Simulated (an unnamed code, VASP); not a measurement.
**One calculation of AlN, two programs**

```
CELL_PARAMETERS angstrom
3.24867 0.00000 0.00000
-1.62433 2.81343 0.00000
0.00000 0.00000 4.06665
ATOMIC_POSITIONS crystal
Al 0.33333 0.66667 0.76641
Al 0.66667 0.33333 0.26641
N 0.33333 0.66667 0.21840
N 0.66667 0.33333 0.71840
```

Change from the starting cell: mode 4 frozen in at -0.130 Å, equal normal strain along x, y and z -0.0083.

Alike in both runs: task single point; functional LDA; k mesh 9 × 9 × 6; occupations gaussian, width 0.05 eV; no spin polarisation.

|  | VASP | unnamed code |
| --- | --- | --- |
| version | VASP 6.6.1 | unnamed code |
| potentials or method | VASP PAW LDA potentials, release 64 (Al, N), cutoff 520 eV | scalar-relativistic, plane waves, PAW |
| valence electrons in the cell | 16 | 16 |

```csv
,VASP,unnamed code,unnamed code less VASP
gap on the k mesh at the Fermi level (eV),3.97,3.97,-0.007
least direct gap on the mesh (eV),3.97,3.97,-0.007
pressure (GPa),11.3,10.5,-0.82
"traceless stress, the component that is largest in VASP (GPa)",14.42,14.27,-0.146
rms of the force components (eV/Å),0.683,0.660,-0.0229
```

LDA's correlation is that of Perdew and Zunger in VASP and of Perdew and Wang (1992) in the unnamed code. Atom by atom the forces differ by 0.023 eV/Å (rms over components).

Time and hardware:

- unnamed code: 1 s of wall time on 1 thread of an AMD EPYC 9R45 (Zen 5), started by `dft run input.yaml --threads 1 --pin off --max-ram 2048MiB --backend cpu --events-out ev --progress --plain --runs-dir out`.

Each time is that of a single run on a host shared with other jobs, which can slow it. A time includes anything else that the run computed. The unnamed code was a development build.
